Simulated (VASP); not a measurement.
# CoPtO2 (R-3m) in VASP: notebook

Aim: see how the results for CoPtO2 move with the level of theory and the settings. Levels: revPBE+D3(BJ), PBE, LDA. Tasks: single point.

All numbers are computed with VASP 6.6.1; they aren't measurements. Logs are shortened: lines on timing, memory, paths and dates and some standing lists are left out, and cuts for length are marked.

### Step 1. The cell of the first run

It takes space group R-3m (No. 166, trigonal). The conventional cell has a = 2.823 Å, b = 2.823 Å, c = 17.837 Å, α = 90.00°, β = 90.00°, γ = 120.00°. Pt (site symmetry -3m) has 2 O at 2.00 Å within 2.6 Å. Co (site symmetry -3m) has 6 O at 1.90 Å within 2.5 Å. O (site symmetry 3m) has 3 Co at 1.90 Å and 1 Pt at 2.00 Å and 3 O at 2.54 Å within 2.6 Å.

### Step 2. Single point, revPBE+D3(BJ), collinear spin, ferromagnetic start

Input file INCAR:

```
PREC = Accurate ; ENCUT = 520
EDIFF = 1E-7 ; ISMEAR = -1
SIGMA = 0.05 ; LREAL = False
LASPH = True ; NELM = 150
ALGO = Normal ; ISIF = 2
LWAVE = False ; LCHARG = False
ISPIN = 2 ; MAGMOM = 0 2 0 0
LORBIT = 11 ; LMAXMIX = 4
GGA = RE ; IVDW = 12
NBANDS = 28
```

Input file KPOINTS:

```
Automatic mesh
0
Gamma
  11 11 11
```

Input file POSCAR:

```
CoPtO2
1.0
    1.4114074001      0.8148764424      5.9456384634
   -1.4114074001      0.8148764424      5.9456384634
    0.0000000000     -1.6297528847      5.9456384634
Pt Co O
1 1 2
Direct
    0.0000000000      0.0000000000      0.0000000000
    0.5000000000      0.5000000000      0.5000000000
    0.1119124339      0.1119124339      0.1119124339
    0.8880875661      0.8880875661      0.8880875661
```

Potentials or basis: VASP PAW PBE potentials, release 64 (Pt, Co, O).

Started as:

```bash
$ cat potpaw_PBE.64/Pt/POTCAR potpaw_PBE.64/Co/POTCAR potpaw_PBE.64/O/POTCAR > POTCAR
$ mpirun -np 1 vasp_std > vasp.out
```

OUTCAR:

```text
PREC = Accurate
   ENCUT = 520
   EDIFF = 1E-7
   ISMEAR = -1
   LREAL = False
   LASPH = True
   NELM = 150
   ISIF = 2
   ISPIN = 2
   LORBIT = 11
   GGA = RE
   IVDW = 12
 IVDW          = 12

 ion  position               nearest neighbor table
   1  0.000  0.000  0.000-   3 2.00   4 2.00
   2  0.500  0.500  0.500-   3 1.90   4 1.90   3 1.90   3 1.90   4 1.90   4 1.90
   3  0.112  0.112  0.112-   2 1.90   2 1.90   2 1.90   1 2.00
   4  0.888  0.888  0.888-   2 1.90   2 1.90   2 1.90   1 2.00

  LATTYP: Found a trigonal (rhomboedric) cell.
 ALAT       =     6.1649583294
 COS(alpha) =     0.8951726795

  Lattice vectors:

 A1 = (   1.4114074001,   0.8148764424,   5.9456384634)
 A2 = (  -1.4114074001,   0.8148764424,   5.9456384634)
 A3 = (   0.0000000000,  -1.6297528847,   5.9456384634)

Analysis of symmetry for initial positions (statically):
=====================================================================
 Subroutine PRICEL returns:
 Original cell was already a primitive cell.

 Routine SETGRP: Setting up the symmetry group for a
 trigonal (rhombohedral) supercell.

 Subroutine GETGRP returns: Found 12 space group operations
 (whereof 12 operations were pure point group operations)
 out of a pool of 12 trial point group operations.

The static configuration has the point symmetry D_3d.

Analysis of symmetry for dynamics (positions and initial velocities):
=====================================================================
 Subroutine PRICEL returns:
 Original cell was already a primitive cell.

 Routine SETGRP: Setting up the symmetry group for a
 trigonal (rhombohedral) supercell.

 Subroutine GETGRP returns: Found 12 space group operations
 (whereof 12 operations were pure point group operations)
 out of a pool of 12 trial point group operations.

The dynamic configuration has the point symmetry D_3d.

Analysis of structural, dynamic, and magnetic symmetry:
=====================================================================
 Subroutine PRICEL returns:
 Original cell was already a primitive cell.

 Routine SETGRP: Setting up the symmetry group for a
 trigonal (rhombohedral) supercell.

 Subroutine GETGRP returns: Found 12 space group operations
 (whereof 12 operations were pure point group operations)
 out of a pool of 12 trial point group operations.

The overall configuration has the point symmetry D_3d.

 Subroutine INISYM returns: Found 12 space group operations
 (whereof 12 operations are pure point group operations),
 and found     1 'primitive' translations

----------------------------------------------------------------------------------------

                                     Primitive cell

  volume of cell :      41.0293

  direct lattice vectors                    reciprocal lattice vectors
     1.411407400  0.814876442  5.945638463     0.354256326  0.204529985  0.056063505
    -1.411407400  0.814876442  5.945638463    -0.354256326  0.204529985  0.056063505
     0.000000000 -1.629752885  5.945638463     0.000000000 -0.409059970  0.056063505

  length of vectors
     6.164958329  6.164958329  6.164958329     0.412883974  0.412883974  0.412883974

  position of ions in fractional coordinates (direct lattice)
     0.000000000  0.000000000  0.000000000
     0.500000000  0.500000000  0.500000000
     0.111912434  0.111912434  0.111912434
     0.888087566  0.888087566  0.888087566

  ion indices of the primitive-cell ions
   primitive index   ion index
                 1           1
                 2           2
                 3           3
                 4           4

----------------------------------------------------------------------------------------

 KPOINTS: Automatic mesh

Automatic generation of k-mesh.
 Grid dimensions read from file:
 generate k-points for:   11   11   11

 Generating k-lattice:

  Cartesian coordinates                     Fractional coordinates (reciprocal lattice)
     0.032205121  0.018593635  0.005096682     0.090909091  0.000000000  0.000000000
[... 48 lines left out ...]
 NGX is ok and might be reduce to    48

 number of electron      30.9999997 magnetization      -0.0000415

 number of electron      30.9999997 magnetization       0.0000182

 Free energy of the ion-electron system (eV)
  ---------------------------------------------------
  ext. energy  EPLUGINS =         0.00000000
  ---------------------------------------------------
  free energy    TOTEN  =       -24.69740457 eV

  energy without entropy =      -24.69319896  energy(sigma->0) =      -24.69530176

 E-fermi :   8.8811     XC(G=0): -12.5719

 val. band max:        8.8051941229   @ k =  -0.3636  -0.3636   0.0909
 cond. band min:       8.9587304071   @ k =   0.4545   0.4545   0.0000
 fundamental gap:      0.1535362842
 Fermi energy:         8.8810734536

 spin component 1

 k-point     1 :       0.0000    0.0000    0.0000
  band No.  band energies     occupation
      1     -12.8304      1.00000
      2     -10.9718      1.00000
      3      -0.8320      1.00000
      4       1.7952      1.00000
      5       2.3426      1.00000
      6       2.3426      1.00000
[... 19 lines left out ...]
     26      27.1904      0.00000
     27      30.4780      0.00000
[... 667 lines left out ...]
      5       2.1697      1.00000
      6       2.6760      1.00000
[... 19 lines left out ...]
     26      26.5858      0.00000
     27      26.9732      0.00000

 [... further k-points ...]

 spin component 2

 k-point     1 :       0.0000    0.0000    0.0000
  band No.  band energies     occupation
      1     -12.8304      1.00000
      2     -10.9718      1.00000
      3      -0.8320      1.00000
      4       1.7952      1.00000
      5       2.3426      1.00000
      6       2.3426      1.00000
[... 19 lines left out ...]
     26      27.1904      0.00000
     27      30.4781      0.00000
[... 667 lines left out ...]
      5       2.1697      1.00000
      6       2.6760      1.00000
[... 19 lines left out ...]
     26      26.5858      0.00000
     27      26.9732      0.00000

 [... further k-points ...]

 [bands above 27 left out]

------------------------ aborting loop because EDIFF is reached ----------------------------------------

 Edisp (eV)   -2.46828

 E8    (eV) :    -1.6589

  FORCE on cell =-STRESS in cart. coord.  units (eV):
  Direction    XX          YY          ZZ          XY          YZ          ZX
  --------------------------------------------------------------------------------------
  -------------------------------------------------------------------------------------
  Total      -0.03914    -0.03914     0.12659     0.00000     0.00000     0.00000
  in kB      -1.52834    -1.52834     4.94345     0.00000     0.00000     0.00000
  external pressure =        0.63 kB  Pullay stress =        0.00 kB

 VOLUME and BASIS-vectors are now :
 -----------------------------------------------------------------------------
  energy-cutoff  :      520.00
  volume of cell :       41.03
      direct lattice vectors                 reciprocal lattice vectors
     1.411407400  0.814876442  5.945638463     0.354256326  0.204529985  0.056063505
    -1.411407400  0.814876442  5.945638463    -0.354256326  0.204529985  0.056063505
     0.000000000 -1.629752885  5.945638463     0.000000000 -0.409059970  0.056063505

 POSITION                                       TOTAL-FORCE (eV/Angst)
 -----------------------------------------------------------------------------------
      0.00000      0.00000      0.00000         0.000000      0.000000      0.000000
      0.00000      0.00000      8.91846        -0.000000     -0.000000      0.000000
      0.00000      0.00000      1.99617         0.000000     -0.000000     -0.006686
      0.00000      0.00000     15.84074         0.000000      0.000000      0.006686
 -----------------------------------------------------------------------------------
    total drift:                               -0.000000     -0.000000     -0.000000

  FREE ENERGIE OF THE ION-ELECTRON SYSTEM (eV)
  ---------------------------------------------------
  free  energy   TOTEN  =       -27.1656812186 eV

  energy  without entropy=      -27.1614756093  energy(sigma->0) =      -27.16357841

 total charge

# of ion       s       p       d       tot
------------------------------------------
    1        0.654   0.576   8.019   9.249
    2        0.430   0.663   7.357   8.450
    3        1.561   3.464   0.000   5.024
    4        1.561   3.464   0.000   5.024
--------------------------------------------------
tot          4.205   8.167  15.376  27.748

 magnetization (x)

# of ion       s       p       d       tot
------------------------------------------
    1       -0.000  -0.000  -0.000  -0.000
    2        0.000   0.000  -0.000  -0.000
    3       -0.000  -0.000   0.000  -0.000
    4       -0.000  -0.000   0.000  -0.000
--------------------------------------------------
tot         -0.000  -0.000  -0.000  -0.000
```

Wall time 46 min (1 thread of AMD EPYC 7R43 (Zen 3), shared host); peak memory 0.57 GiB.

Results:

```
Free energy                                           : -27.1657 eV
Pressure                                              : 0.1 GPa
Largest force                                         : 0.007 eV/Å
Net moment                                            : 0.00 μB per cell
Valence electrons inside the program's atomic spheres : Pt 9.25; Co 8.45; O 5.02
Dispersion energy per atom                            : -0.617 eV
```

Forces on the atoms (eV/Å):
```
Pt   0.000  0.000  0.000
Co   0.000  0.000  0.000
O    0.000  0.000 -0.007
O    0.000  0.000  0.007
```

Stress tensor (GPa, compression positive):
```
-0.15  0.00  0.00
 0.00 -0.15  0.00
 0.00  0.00  0.49
```

Caveat: the moments typed at the start vanished in this run; the PAW data sets were made with another functional, which shifts forces and pressure a little; spin-orbit coupling is left out, which moves the levels of the heavy elements; semilocal functionals often make such compounds metallic where correlation or magnetic order opens a gap, which also shifts bond lengths.

### Step 3. Single point, PBE, collinear spin, ferromagnetic start

Input file INCAR:

```
PREC = Accurate
ENCUT = 520
EDIFF = 1E-6
ISMEAR = 0
SIGMA = 0.020999999999999998
LREAL = False
LASPH = True
NELM = 150
ALGO = Normal
ISIF = 2
LWAVE = False
LCHARG = False
ISPIN = 2
MAGMOM = 0 2 0 0
LORBIT = 11
LMAXMIX = 4
GGA = PE
NBANDS = 28
```

Input file KPOINTS:

```
regular mesh
0
Gamma
  11 11 11
```

Input file POSCAR:

```
CoPtO2
1.0
    1.4122699173      0.8153744169      5.9393891094
   -1.4122699173      0.8153744169      5.9393891094
    0.0000000000     -1.6307488338      5.9393891094
Pt Co O
1 1 2
Direct
    0.0000000000      0.0000000000      0.0000000000
    0.5000000000      0.5000000000      0.5000000000
    0.1122440300      0.1122440300      0.1122440300
    0.8877559700      0.8877559700      0.8877559700
```

Potentials or basis: VASP PAW PBE potentials, release 64 (Pt, Co, O).

Started as:

```bash
$ cat potpaw_PBE.64/Pt/POTCAR potpaw_PBE.64/Co/POTCAR potpaw_PBE.64/O/POTCAR > POTCAR
$ mpirun -np 1 vasp_std > vasp.out
```

Run time: 24 min. Hardware: 1 thread of Intel Xeon Platinum 8259CL at 2.50GHz (Skylake/Cascade Lake), shared host; peak memory 0.59 GiB.

Results (log left out):

- Free energy: -26.4538 eV
- Pressure: 6.0 GPa
- Largest force: 0.122 eV/Å
- Net moment: 0.00 μB per cell
- Valence electrons inside the program's atomic spheres: Pt 9.24; Co 8.46; O 5.01

Forces on the atoms (eV/Å):
```
Pt   0.000  0.000  0.000
Co   0.000  0.000  0.000
O    0.000  0.000 -0.122
O    0.000  0.000  0.122
```

Stress tensor (GPa, compression positive):
```
6.32 0.00 0.00
0.00 6.32 0.00
0.00 0.00 5.25
```

Levels at points of the mesh, in eV from the Fermi level:
Spin up:
| k point | band 14 | band 15 | band 16 | band 17 | band 18 | band 19 |
| --- | --- | --- | --- | --- | --- | --- |
| (0.00, 0.00, 0.00) | -1.64 | -1.64 | -1.59 | 1.81 | 1.81 | 2.74 |
Spin down:
```
           k point  band 14  band 15  band 16  band 17  band 18  band 19
(0.00, 0.00, 0.00)    -1.64    -1.64    -1.59     1.81     1.81     2.74
```

Caveat: the cell stands under pressure; the moments typed at the start vanished in this run; spin-orbit coupling is left out, which moves the levels of the heavy elements; semilocal functionals often make such compounds metallic where correlation or magnetic order opens a gap, which also shifts bond lengths.

### Step 4. Single point, PBE, collinear spin, ferromagnetic start

Input file INCAR:

```
SYSTEM = CoPtO2
ALGO     = Normal         ! electronic algorithm
EDIFF    = 1E-6           ! SCF threshold, eV
ENCUT    = 520            ! plane-wave cutoff, eV
GGA      = PE             ! functional
ISIF     = 2              ! what is computed and relaxed
ISMEAR   = -1             ! smearing method
ISPIN    = 2              ! spin polarisation
LASPH    = .True.         ! aspherical terms in the spheres
LCHARG   = .False.        ! write CHGCAR
LMAXMIX  = 4              ! l up to which the mixer works
LORBIT   = 11             ! projections on sites
LREAL    = .False.        ! projectors in reciprocal space
LWAVE    = .False.        ! write WAVECAR
MAGMOM   = 0 4 0 0        ! initial moments
NBANDS   = 28             ! bands
NELM     = 150            ! most SCF steps
NUPDOWN  = 4.0            ! fixed moment
PREC     = Accurate       ! precision mode
SIGMA    = 0.05           ! smearing width, eV
```

Input file KPOINTS:

```
k-points
0
Gamma
  9 9 9
  0 0 0
```

POSCAR is that of step 3.

Started as:

```bash
$ cat potpaw_PBE.64/Pt/POTCAR potpaw_PBE.64/Co/POTCAR potpaw_PBE.64/O/POTCAR > POTCAR
$ mpirun -np 1 vasp_std > vasp.out
```

Run time: 7.3 min. Hardware: 1 thread of Intel Xeon Platinum 8559C (Emerald Rapids), shared host; peak memory 0.5 GiB.

Results (log left out):

```yaml
Free_energy: -24.6438 eV
Pressure: 28.9 GPa
Largest_force: 2.879 eV/Å
Net_moment: 4.00 μB per cell
Site_moments: Pt +0.48; Co +2.74; O +0.34 μB
Valence_electrons_inside_the_program's_atomic_spheres: Pt 9.21; Co 8.32; O 5.07
```

Forces on the atoms (eV/Å):
```
Pt   0.000  0.000  0.000
Co   0.000  0.000  0.000
O    0.000  0.000 -2.879
O    0.000  0.000  2.879
```

Stress tensor (GPa, compression positive):
```
27.13  0.00  0.00
 0.00 27.13  0.00
 0.00  0.00 32.51
```

Caveat: the stress differs along the axes, from 27 to 33 GPa; spin-orbit coupling is left out, which moves the levels of the heavy elements; the total moment is fixed, so each spin has its own Fermi level and the state may be an excited one; a cell with one magnetic atom can't hold antiferromagnetic order, which such compounds often take; forces of over 1 eV/Å act on the atoms, so gaps and moduli don't describe the material at rest.

### Step 5. Single point, PBE

Input file INCAR:

```
PREC = Accurate
ENCUT = 700
EDIFF = 1E-6
ISMEAR = -1
SIGMA = 0.05
LREAL = False
LASPH = True
NELM = 120
ALGO = Normal
ISIF = 2
LWAVE = False
LCHARG = True
GGA = PE
LELF = True
LVHAR = True
NBANDS = 32
GGA_COMPAT = False
```

Input file KPOINTS:

```
Automatic mesh
0
Gamma
  11 11 11
```

POSCAR is that of step 4.

Potentials or basis: VASP PAW PBE potentials, release 64 (Pt_sv_GW, Co_sv, O).

Started as:

```bash
$ cat potpaw_PBE.64/Pt_sv_GW/POTCAR potpaw_PBE.64/Co_sv/POTCAR potpaw_PBE.64/O/POTCAR > POTCAR
$ mpirun -np 1 vasp_std > vasp.out
```

It took 29 min on 1 thread of Intel Xeon Platinum 8375C at 2.90GHz (Ice Lake), shared host; peak memory 0.63 GiB.

Results (log left out):

- Free energy: -26.5770 eV
- Pressure: 5.2 GPa
- Largest force: 0.075 eV/Å
- Band gap on the k mesh: zero (an odd number of electrons rules out a gap without spin polarisation)

Forces on the atoms (eV/Å):
```
Pt   0.000  0.000  0.000
Co   0.000  0.000  0.000
O    0.000  0.000 -0.075
O    0.000  0.000  0.075
```

Stress tensor (GPa, compression positive):
```
5.55 0.00 0.00
0.00 5.55 0.00
0.00 0.00 4.57
```

Levels at points of the mesh, in eV from the Fermi level:
```tsv
k point	band 22	band 23	band 24	band 25	band 26	band 27
(0.00, 0.00, 0.00)	-1.66	-1.66	-1.59	1.81	1.81	2.72
```

Caveat: the cell stands under pressure; spin-orbit coupling is left out, which moves the levels of the heavy elements; an odd number of electrons without spin polarisation forces a metal; a magnetic or distorted state may lie lower; the run has no spin polarisation; semilocal functionals often make such compounds metallic where correlation or magnetic order opens a gap, which also shifts bond lengths. With open d or f shells a metallic result of PBE can be an artefact of self-interaction; +U or a hybrid may open a gap.

### Step 6. Single point, LDA, collinear spin, ferromagnetic start (10.26 Å³/atom)

Input file INCAR:

```
  PREC = Accurate
  ENCUT = 520
  EDIFF = 1E-6
  ISMEAR = -1
  SIGMA = 0.05
  LREAL = F
  LASPH = T
  NELM = 150
  ALGO = Normal
  ISIF = 2
  LWAVE = F
  LCHARG = F
  ISPIN = 2
  MAGMOM = 0 2 0 0
  LORBIT = 11
  LMAXMIX = 4
  NBANDS = 28
```

Input file KPOINTS:

```
regular mesh
0
Gamma
  11 11 11
```

POSCAR is that of step 5.

Potentials or basis: VASP PAW LDA potentials, release 64 (Pt, Co, O).

Started as:

```bash
$ cat potpaw_LDA.64/Pt/POTCAR potpaw_LDA.64/Co/POTCAR potpaw_LDA.64/O/POTCAR > POTCAR
$ mpirun -np 1 vasp_std > vasp.out
```

Wall time 13 min (1 thread of Intel Xeon 6975P-C (Granite Rapids), shared host); peak memory 0.46 GiB.

Results (log left out):

```
Free energy                                           : -30.8613 eV
Pressure                                              : -11.4 GPa
Largest force                                         : 0.090 eV/Å
Net moment                                            : 0.00 μB per cell
Valence electrons inside the program's atomic spheres : Pt 9.23; Co 8.50; O 4.98
```

Forces on the atoms (eV/Å):
```
Pt   0.000  0.000  0.000
Co   0.000  0.000  0.000
O    0.000  0.000  0.090
O    0.000  0.000 -0.090
```

Stress tensor (GPa, compression positive):
```
-10.30   0.00   0.00
  0.00 -10.30   0.00
  0.00   0.00 -13.62
```

Levels at points of the mesh, in eV from the Fermi level:
Spin up:
```tsv
k point	band 13	band 14	band 15	band 16	band 17	band 18	band 19	band 20
(0.00, 0.00, 0.00)	-1.88	-1.63	-1.63	-1.46	1.80	1.80	2.74	5.40
```
Spin down:
```
           k point  band 13  band 14  band 15  band 16  band 17  band 18  band 19  band 20
(0.00, 0.00, 0.00)    -1.88    -1.63    -1.63    -1.46     1.80     1.80     2.74     5.40
```

Caveat: the cell stands under tension; the moments typed at the start vanished in this run; spin-orbit coupling is left out, which moves the levels of the heavy elements; semilocal functionals often make such compounds metallic where correlation or magnetic order opens a gap, which also shifts bond lengths. With open d or f shells a metallic result of LDA can be an artefact of self-interaction; +U or a hybrid may open a gap.

The gap in the log of VASP goes by the Fermi energy; the results here count the filled bands.